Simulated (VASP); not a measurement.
# GaN (r.bp) in VASP: single point with PBEsol

Aim: the single point of GaN (r.bp) with PBEsol.

All numbers are computed with VASP 6.6.1; they aren't measurements. Logs are shortened: lines on timing, memory, paths and dates and some standing lists are left out, and cuts for length are marked.

### 1 The cell of the first run

The cell holds a slab with vacuum, 2 atoms: a = 3.174 Å, b = 3.174 Å, c = 21.340 Å, α = 90.00°, β = 90.00°, γ = 120.00°.

### 2 Single point, PBEsol

The input, INCAR:

```
  PREC = Accurate
  ENCUT = 520
  EDIFF = 1E-6
  ISMEAR = 0
  SIGMA = 0.04
  LREAL = F
  LASPH = T
  NELM = 120
  ALGO = Normal
  ISIF = 2
  LWAVE = F
  LCHARG = T
  LDIPOL = T
  IDIPOL = 3
  DIPOL = 0.5 0.5 0.648
  GGA = PS
  LELF = T
  LVHAR = T
  LVACPOTAV = T
  NBANDS = 16
  GGA_COMPAT = F
  NELMDL = -8
```

The input, KPOINTS:

```
Automatic mesh
0
Gamma
  12 12 1
```

The input, POSCAR:

```
GaN
1.0
    3.1740549763      0.0000000000      0.0000000000
   -1.5870274881      2.7488122425      0.0000000000
    0.0000000000      0.0000000000     21.3400000000
Ga N
1 1
Direct
    0.3333333333      0.6666666667      0.6473977007
    0.0000000000      0.0000000000      0.6479018420
```

Potentials or basis: VASP PAW PBE potentials, release 64 (Ga_d, N).

Launch:

```sh
$ cat potpaw_PBE.64/Ga_d/POTCAR potpaw_PBE.64/N/POTCAR > POTCAR
$ mpirun -np 1 vasp_std > vasp.out
```

OUTCAR:

```text
PREC = Accurate
   ENCUT = 520
   EDIFF = 1E-6
   ISMEAR = 0
   LREAL = F
   LASPH = T
   NELM = 120
   ISIF = 2
   GGA = PS
   NELMDL = -8

 ion  position               nearest neighbor table
   1  0.333  0.667  0.647-   2 1.83   2 1.83   2 1.83
   2  0.000  0.000  0.648-   1 1.83   1 1.83   1 1.83

  LATTYP: Found a hexagonal cell.
 ALAT       =     3.1740549763
 C/A-ratio  =     6.7232609893

  Lattice vectors:

 A1 = (   3.1740549763,   0.0000000000,   0.0000000000)
 A2 = (  -1.5870274881,   2.7488122425,   0.0000000000)
 A3 = (   0.0000000000,   0.0000000000,  21.3400000000)

Analysis of symmetry for initial positions (statically):
=====================================================================
 Subroutine PRICEL returns:
 Original cell was already a primitive cell.

 Routine SETGRP: Setting up the symmetry group for a
 hexagonal supercell.

 Subroutine GETGRP returns: Found  6 space group operations
 (whereof  6 operations were pure point group operations)
 out of a pool of 24 trial point group operations.

The static configuration has the point symmetry C_3v.

Analysis of symmetry for dynamics (positions and initial velocities):
=====================================================================
 Subroutine PRICEL returns:
 Original cell was already a primitive cell.

 Routine SETGRP: Setting up the symmetry group for a
 hexagonal supercell.

 Subroutine GETGRP returns: Found  6 space group operations
 (whereof  6 operations were pure point group operations)
 out of a pool of 24 trial point group operations.

The dynamic configuration has the point symmetry C_3v.

 Subroutine INISYM returns: Found  6 space group operations
 (whereof  6 operations are pure point group operations),
 and found     1 'primitive' translations

----------------------------------------------------------------------------------------

                                     Primitive cell

  volume of cell :     186.1890

  direct lattice vectors                    reciprocal lattice vectors
     3.174054976  0.000000000  0.000000000     0.315054404  0.181896745  0.000000000
    -1.587027488  2.748812243  0.000000000     0.000000000  0.363793490  0.000000000
     0.000000000  0.000000000 21.340000000     0.000000000  0.000000000  0.046860356

  length of vectors
     3.174054976  3.174054976 21.340000000     0.363793490  0.363793490  0.046860356

  position of ions in fractional coordinates (direct lattice)
     0.333333333  0.666666667  0.647397701
     0.000000000  0.000000000  0.647901842

  ion indices of the primitive-cell ions
   primitive index   ion index
                 1           1
                 2           2

----------------------------------------------------------------------------------------

 KPOINTS: Automatic mesh

Automatic generation of k-mesh.
 Grid dimensions read from file:
 generate k-points for:   12   12    1

 Generating k-lattice:

  Cartesian coordinates                     Fractional coordinates (reciprocal lattice)
     0.026254534  0.015158062  0.000000000     0.083333333  0.000000000  0.000000000
     0.000000000  0.030316124  0.000000000     0.000000000  0.083333333  0.000000000
     0.000000000  0.000000000  0.046860356     0.000000000  0.000000000  1.000000000

  Length of vectors
     0.030316124  0.030316124  0.046860356

  Shift w.r.t. Gamma in fractional coordinates (k-lattice)
     0.000000000  0.000000000  0.000000000

 Subroutine IBZKPT returns following result:
 ===========================================

 Found     19 irreducible k-points:

 Following reciprocal coordinates:
            Coordinates               Weight
  0.000000  0.000000  0.000000      1.000000
  0.083333 -0.000000  0.000000      6.000000
  0.166667  0.000000  0.000000      6.000000
  0.250000  0.000000  0.000000      6.000000
  0.333333  0.000000  0.000000      6.000000
  0.416667  0.000000  0.000000      6.000000
[... 11 lines left out ...]
  0.333333  0.250000  0.000000     12.000000
  0.333333  0.333333  0.000000      2.000000
   k-points           NKPTS =     19   k-points in BZ     NKDIM =     19   number of bands    NBANDS=     16
   number of dos      NEDOS =    301   number of ions     NIONS =      2
   total plane-waves  NPLWV =  92160
   dimension x,y,z NGX =    24 NGY =   24 NGZ =  160
   dimension x,y,z NGXF=    48 NGYF=   48 NGZF=  320
   ions per type =               1   1
   NGX,Y,Z   is equivalent  to a cutoff of  12.57, 12.57, 12.46 a.u.
   NGXF,Y,Z  is equivalent  to a cutoff of  25.14, 25.14, 24.93 a.u.
 SYSTEM =  unknown system
   PREC   = accura    normal or accurate (medium, high low for compatibility)
   ISTART =      0    job   : 0-new  1-cont  2-samecut
   ICHARG =      2    charge: 1-file 2-atom 10-const
   ISPIN  =      1    spin polarized calculation?
   LNONCOLLINEAR =      F non collinear calculations
   LSORBIT =      F    spin-orbit coupling
   LASPH  =      T    aspherical Exc in radial PAW
   ENCUT  =  520.0 eV  38.22 Ry    6.18 a.u.   5.90  5.90 39.68*2*pi/ulx,y,z
   NELM   =    120;   NELMIN=  2; NELMDL= -8     # of ELM steps
   EDIFF  = 0.1E-05   stopping-criterion for ELM
   LREAL  =      F    real-space projection
   EDIFFG = 0.1E-04   stopping-criterion for IOM
   NSW    =      0    number of steps for IOM
   IBRION =     -1    ionic relax: 0-MD 1-quasi-New 2-CG
   NFREE  =      0    steps in history (QN), initial steepest desc. (CG)
   ISIF   =      2    stress and relaxation
   ISYM   =      2    0-nonsym 1-usesym 2-fastsym
   POTIM  = 0.5000    time-step for ionic-motion
   TEBEG  =    0.0;   TEEND  =   0.0 temperature during run
   PSTRESS=    0.0 pullay stress
   NELECT =      18.0000    total number of electrons
   NUPDOWN=      -1.0000    fix difference up-down
   EMIN   =  10.00;   EMAX   =-10.00  energy-range for DOS
   EFERMI =   0.00;   METHOD = LEGACY
   ISMEAR =     0;   SIGMA  =   0.04  broadening in eV -4-tet -1-fermi 0-gaus
   EFERMI_NEDOS =   21; number of points for ismear=-14 and -15
   IALGO  =     38    algorithm
   IMIX   =      4    mixing-type and parameters
     AMIX     =   0.40;   BMIX     =  1.00
     AMIX_MAG =   1.60;   BMIX_MAG =  1.00
  volume/ion in A,a.u.               =      93.09       628.23
  Fermi-wavevector in a.u.,A,eV,Ry     =   0.751359  1.419863  7.681045  0.564541
  Thomas-Fermi vector in A             =   1.848322
   LORBIT       =      0    0 simple, 1 ext, 2 COOP (PROOUT), +10 PAW based schemes
   GGA     = PS    functional components
   LHFCALC =     F    Hartree Fock is set to
   AEXX    =    0.0000 exact exchange contribution
   IVDW    =     0    specifies the selected vdW correction
   LEPSILON=     F    determine dielectric tensor
   LRPA    =     F    only Hartree local field effects (RPA)
 non-spin polarized calculation
 Gauss-broadening in eV      SIGMA  =   0.04
  energy-cutoff  :      520.00
  volume of cell :      186.19
 maximum number of plane-waves:      5040
 NGX is ok and might be reduce to    24
   NGX = 11   NGY = 11   NGZ = 79

 dipolmoment           0.000000      0.000000     -0.000000 electrons x Angstroem

 number of electron      18.0000002 magnetization

 dipolmoment           0.000000      0.000000      0.003128 electrons x Angstroem

 Free energy of the ion-electron system (eV)
  ---------------------------------------------------
  ext. energy  EPLUGINS =         0.00000000
  ---------------------------------------------------
  free energy    TOTEN  =       -12.25472679 eV

  energy without entropy =      -12.25472679  energy(sigma->0) =      -12.25472679

 E-fermi :  -3.9309     XC(G=0):  -2.0991

 val. band max:       -4.1360175086   @ k =   0.3333   0.3333   0.0000
 cond. band min:      -1.7510700801   @ k =   0.0000   0.0000   0.0000
 fundamental gap:      2.3849474286
 Fermi energy:        -3.9309276773

 k-point     1 :       0.0000    0.0000    0.0000
  band No.  band energies     occupation
      1     -19.5273      2.00000
      2     -17.4416      2.00000
      3     -17.4416      2.00000
      4     -17.1393      2.00000
      5     -17.1392      2.00000
      6     -16.4831      2.00000
[... 8 lines left out ...]
     15       3.0076      0.00000
     16       3.3682      0.00000

 k-point     2 :       0.0833   -0.0000    0.0000
  band No.  band energies     occupation
      1     -19.4692      2.00000
      2     -17.4440      2.00000
      3     -17.4198      2.00000
      4     -17.1490      2.00000
      5     -17.1406      2.00000
      6     -16.4481      2.00000
[... 8 lines left out ...]
     15       3.1654      0.00000
     16       3.4348      0.00000

 k-point     3 :       0.1667    0.0000    0.0000
  band No.  band energies     occupation
      1     -19.3140      2.00000
      2     -17.4431      2.00000
      3     -17.3593      2.00000
      4     -17.1753      2.00000
      5     -17.1444      2.00000
      6     -16.3371      2.00000
[... 8 lines left out ...]
     15       3.6053      0.00000
     16       3.6260      0.00000

 k-point     4 :       0.2500    0.0000    0.0000
  band No.  band energies     occupation
      1     -19.1166      2.00000
      2     -17.4228      2.00000
      3     -17.2742      2.00000
      4     -17.2103      2.00000
      5     -17.1496      2.00000
      6     -16.1314      2.00000
[... 8 lines left out ...]
     15       3.9683      0.00000
     16       4.1540      0.00000

 k-point     5 :       0.3333    0.0000    0.0000
  band No.  band energies     occupation
      1     -18.9465      2.00000
      2     -17.3803      2.00000
      3     -17.2443      2.00000
      4     -17.1863      2.00000
      5     -17.1546      2.00000
      6     -15.8187      2.00000
[... 8 lines left out ...]
     15       4.6101      0.00000
     16       4.6910      0.00000

 k-point     6 :       0.4167    0.0000    0.0000
  band No.  band energies     occupation
      1     -18.8449      2.00000
      2     -17.3375      2.00000
      3     -17.2685      2.00000
      4     -17.1589      2.00000
      5     -17.1191      2.00000
      6     -15.4677      2.00000
[... 8 lines left out ...]
     15       5.4843      0.00000
     16       5.5336      0.00000

 k-point     7 :       0.5000    0.0000    0.0000
  band No.  band energies     occupation
      1     -18.8131      2.00000
      2     -17.3201      2.00000
      3     -17.2772      2.00000
      4     -17.1602      2.00000
      5     -17.0944      2.00000
      6     -15.2960      2.00000
[... 8 lines left out ...]
     15       6.1836      0.00000
     16       6.3003      0.00000

 k-point     8 :       0.0833    0.0833    0.0000
  band No.  band energies     occupation
      1     -19.3624      2.00000
      2     -17.4468      2.00000
      3     -17.3768      2.00000
      4     -17.1667      2.00000
      5     -17.1436      2.00000
      6     -16.3749      2.00000
[... 8 lines left out ...]
     15       3.4735      0.00000
     16       3.5622      0.00000

 k-point     9 :       0.1667    0.0833    0.0000
  band No.  band energies     occupation
      1     -19.1856      2.00000
      2     -17.4406      2.00000
      3     -17.3008      2.00000
      4     -17.1962      2.00000
      5     -17.1492      2.00000
      6     -16.2142      2.00000
[... 8 lines left out ...]
     15       3.8249      0.00000
     16       4.0319      0.00000
[... 77 lines left out ...]
 k-point    14 :       0.2500    0.1667    0.0000
  band No.  band energies     occupation
      1     -18.8804      2.00000
      2     -17.4051      2.00000
      3     -17.2458      2.00000
      4     -17.1680      2.00000
      5     -17.1512      2.00000
      6     -15.6434      2.00000
[... 8 lines left out ...]
     15       4.8682      0.00000
     16       4.9625      0.00000

 k-point    15 :       0.3333    0.1667    0.0000
  band No.  band energies     occupation
      1     -18.7921      2.00000
      2     -17.3725      2.00000
      3     -17.2624      2.00000
      4     -17.1751      2.00000
      5     -17.1107      2.00000
      6     -15.2831      2.00000
[... 8 lines left out ...]
     15       5.7453      0.00000
     16       5.7683      0.00000

 k-point    16 :       0.4167    0.1667    0.0000
  band No.  band energies     occupation
      1     -18.7636      2.00000
      2     -17.3573      2.00000
      3     -17.2683      2.00000
      4     -17.1779      2.00000
      5     -17.0981      2.00000
      6     -15.1145      2.00000
[... 8 lines left out ...]
     15       6.5787      0.00000
     16       6.6460      0.00000

 k-point    17 :       0.2500    0.2500    0.0000
  band No.  band energies     occupation
      1     -18.7848      2.00000
      2     -17.3912      2.00000
      3     -17.2562      2.00000
      4     -17.1814      2.00000
      5     -17.1147      2.00000
      6     -15.2791      2.00000
[... 8 lines left out ...]
     15       5.6362      0.00000
     16       5.6530      0.00000

 k-point    18 :       0.3333    0.2500    0.0000
  band No.  band energies     occupation
      1     -18.7345      2.00000
      2     -17.3772      2.00000
      3     -17.2604      2.00000
      4     -17.1909      2.00000
      5     -17.1021      2.00000
      6     -15.0065      2.00000
[... 8 lines left out ...]
     15       6.4743      0.00000
     16       6.6105      0.00000

 k-point    19 :       0.3333    0.3333    0.0000
  band No.  band energies     occupation
      1     -18.7132      2.00000
      2     -17.3787      2.00000
      3     -17.2576      2.00000
      4     -17.1988      2.00000
      5     -17.1020      2.00000
      6     -14.8929      2.00000
[... 8 lines left out ...]
     15       7.3063      0.00000
     16       7.6540      0.00000

------------------------ aborting loop because EDIFF is reached ----------------------------------------

  FORCE on cell =-STRESS in cart. coord.  units (eV):
  Direction    XX          YY          ZZ          XY          YZ          ZX
  --------------------------------------------------------------------------------------
  -------------------------------------------------------------------------------------
  Total        0.1825036      0.1825036     -0.0170932      0.0000000      0.0000000      0.0000000
  in kB        1.5704647      1.5704647     -0.1470891      0.0000000      0.0000000      0.0000000
  external PRESSURE =       0.9979468 kB  Pullay stress =       0.0000000 kB

 VOLUME and BASIS-vectors are now :
 -----------------------------------------------------------------------------
  energy-cutoff  :      520.00
  volume of cell :      186.19
      direct lattice vectors                 reciprocal lattice vectors
     3.174054976  0.000000000  0.000000000     0.315054404  0.181896745  0.000000000
    -1.587027488  2.748812243  0.000000000     0.000000000  0.363793490  0.000000000
     0.000000000  0.000000000 21.340000000     0.000000000  0.000000000  0.046860356

 POSITION                                       TOTAL-FORCE (eV/Angst)
 -----------------------------------------------------------------------------------
     -0.00000      1.83254     13.81547        -0.000000      0.000000      0.040820
      0.00000      0.00000     13.82623         0.000000     -0.000000     -0.040820
 -----------------------------------------------------------------------------------
    total drift:                               -0.000006      0.000004      0.000699

  FREE ENERGIE OF THE ION-ELECTRON SYSTEM (eV)
  ---------------------------------------------------
  free  energy   TOTEN  =       -12.2547267865 eV

  energy  without entropy=      -12.2547267865  energy(sigma->0) =      -12.25472679

 vacuum level on the upper side and lower side of the slab         1.282         1.217
```

Wall time 2.3 min (1 thread of AMD EPYC 7R43 (Zen 3), shared host); peak memory 0.24 GiB.

What came out:

| Item | Value |
| --- | --- |
| Free energy | -12.2547 eV |
| Largest force | 0.041 eV/Å |
| Band gap on the k mesh | 2.38 eV, indirect (least direct gap 2.62 eV) |

Forces on the atoms (eV/Å):
```
Ga   0.000  0.000  0.041
N    0.000  0.000 -0.041
```

Caveat: the PAW data sets were made with another functional, which shifts forces and pressure a little.
